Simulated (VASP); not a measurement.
Write the native input for VASP 6.6.1 that does the following.

```
Task                      : relaxation of the atoms
Functional                : PBE
Potentials or basis       : VASP PAW PBE potentials, release 64 (C, W_sv, Al)
Cutoff                    : 520 eV
k mesh                    : 10 × 10 × 1
Occupations               : methfessel-paxton, width 0.1 eV
Spin                      : no spin polarisation
Dipole correction         : yes
Atoms held fixed (from 0) : [0]
Further INCAR settings    : ALGO = Fast; EDIFF = 1e-07; IBRION = 2; EDIFFG = -0.08; NSW = 90
```

The structure of Al4W3C4 (an interface model) lies in POSCAR:

```
Al4W3C4
1.0
    1.4602435389      2.5292160300      0.0000000000
   -2.9204870777      0.0000000000      0.0000000000
    0.0000000000      0.0000000000     28.5828597884
C W Al
4 3 4
Selective dynamics
Direct
    0.6666670000      0.3333330000      0.2099160142  F F F
    0.6666670000      0.3333330000      0.3096258607  T T T
    0.6666670000      0.3333330000      0.4093357072  T T T
    0.6666670000      0.3333330000      0.5090455537  T T T
    0.0000000000      0.0000000000      0.2597709374  T T T
    0.0000000000      0.0000000000      0.3594807839  T T T
    0.0000000000      0.0000000000      0.4591906304  T T T
    0.3333340000      0.6666660000      0.5510287565  T T T
    0.0000000000      1.0000000000      0.6307138329  T T T
    0.6666670000      0.3333330000      0.7103989094  T T T
    0.3333340000      0.6666660000      0.7900839858  T T T
```

One way to write it, as run:

INCAR

```
SYSTEM = Al4W3C4
PREC     = Accurate       ! precision mode
ENCUT    = 520            ! plane-wave cutoff, eV
EDIFF    = 1E-7           ! SCF threshold, eV
ISMEAR   = 1              ! smearing method
SIGMA    = 0.1            ! smearing width, eV
LREAL    = .FALSE.        ! projectors in reciprocal space
LASPH    = .TRUE.         ! aspherical terms in the spheres
NELM     = 100            ! most SCF steps
ALGO     = Fast           ! electronic algorithm
ISIF     = 2              ! what is computed and relaxed
LWAVE    = .FALSE.        ! write WAVECAR
LCHARG   = .FALSE.        ! write CHGCAR
LDIPOL   = .TRUE.       
IDIPOL   = 3            
DIPOL    = 0.5 0.5 0.473
GGA      = PE             ! functional
IBRION   = 2              ! ionic algorithm
NSW      = 90             ! ionic steps
EDIFFG   = -0.08          ! ionic threshold
```

KPOINTS

```
Automatic mesh
0
G
  10 10 1
  0 0 0
```

Potentials or basis: VASP PAW PBE potentials, release 64 (C, W_sv, Al).

Launch:

```console
$ cat potpaw_PBE.64/C/POTCAR potpaw_PBE.64/W_sv/POTCAR potpaw_PBE.64/Al/POTCAR > POTCAR
$ mpirun -np 1 vasp_std > vasp.out
```

Results of the run:

* Energy gained by relaxing: 96.0 meV/atom
* Ionic steps: 32
* Band gap on the k mesh: zero (bands 35 and 36 overlap by 1.24 eV)

Caveat: spin-orbit coupling is left out, which moves the levels of the heavy elements.

It took 46 min on 1 thread of Intel(R) Xeon(R) 6975P-C (Granite Rapids), with other jobs on the host, peak memory 0.46 GiB.
